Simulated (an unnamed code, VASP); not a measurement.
## MnO2 in VASP and in the unnamed code

INCAR

```
PREC = Accurate ; ENCUT = 700
EDIFF = 1E-6 ; ISMEAR = -1
SIGMA = 0.03 ; LREAL = False
LASPH = True ; NELM = 200
ALGO = Normal ; ISIF = 2
LWAVE = False ; LCHARG = False
ISPIN = 2 ; MAGMOM = 4 0 0
LORBIT = 11 ; LMAXMIX = 4
GGA = CA ; NBANDS = 24
GGA_COMPAT = False
```

File KPOINTS:

```
regular mesh
0
Gamma
  11 11 6
```

File POSCAR:

```
MnO2
1.0
    2.6068576215      0.0000000000      0.0000000000
   -1.3034288108      2.2576049243      0.0000000000
    0.0000000000      0.0000000000      4.1991243640
Mn O
1 2
Direct
    0.0000000000      0.0000000000      0.5000000000
    0.6666666667      0.3333333333      0.2937074300
    0.3333333333      0.6666666667      0.7062925700
```

Input for the unnamed code:

```yaml
crystal:
  lattice:
    - [2.6068576215, 0.0, 0.0]
    - [-1.3034288108, 2.2576049243, 0.0]
    - [0.0, 0.0, 4.199124364]
  atoms:
    - { symbol: Mn, position: [0.0, 0.0, 0.5], spin: 4.0 }
    - { symbol: O, position: [0.6666666667, 0.3333333333, 0.29370743] }
    - { symbol: O, position: [0.3333333333, 0.6666666667, 0.70629257] }
magnetization:
  spin_polarized: true
kpoints:
  mp_grid: { grid: [11, 11, 6] }
scf:
  occupations: { method: fermi_dirac, width: 0.03 }
  lower_state_search: "off"
hamiltonian:
  xc: lda
  pseudopotentials: { kind: paw }
output:
  forces: true
  stress: true
  eigenvalues: true
  populations: true
```

Change from the starting cell: volume scaled by 0.76, PAW files.

Alike in both runs: task single point; functional LDA; k mesh 11 × 11 × 6; occupations fermi-dirac, width 0.03 eV; collinear spin.

```csv
,VASP,unnamed code
version,VASP 6.6.1,unnamed code
potentials or method,"VASP PAW LDA potentials, release 64 (Mn_sv, O)","PAW with the unnamed code's default frozen-core files, scalar-relativistic"
plane-wave cutoff (eV),700,420
valence electrons in the cell,27,27
```

VASP gave:

| Quantity | Value |
| --- | --- |
| pressure (GPa) | 84.3 |
| traceless stress, the component that is largest in VASP (GPa) | -26.72 |
| rms of the force components (eV/Å) | 2.386 |
| net moment per atom (μB) | 0.89 |
| size of the moment on the site where the two differ most (μB) | 2.24 |

**Question.** Which values does the unnamed code return?

**Answer.** Pressure (GPa): 84.3; traceless stress, the component that is largest in VASP (GPa): -25.72; rms of the force components (eV/Å): 2.386; net moment per atom (μB): 0.92; size of the moment on the site where the two differ most (μB): 2.02.

LDA's correlation is that of Perdew and Zunger in VASP and of Perdew and Wang (1992) in the unnamed code. Site moments also hang on the region over which each program counts them. Atom by atom the forces differ by 0.001 eV/Å (rms over components). Both programs put the cell under a high pressure, so it lies far from rest at this level.

Noted on VASP's run: the cell as given lies far from equilibrium.

Time and hardware:

- unnamed code: 2.3 s of wall time on 2 threads of an Intel Xeon 6975P-C (Granite Rapids), started by `dft run input.yaml --threads 2 --pin off --max-ram 6144MiB --backend cpu --events-out ev --progress --plain --runs-dir out`.

Each time is that of a single run on a host shared with other jobs, which can slow it. A time includes anything else that the run computed. The unnamed code was a development build.
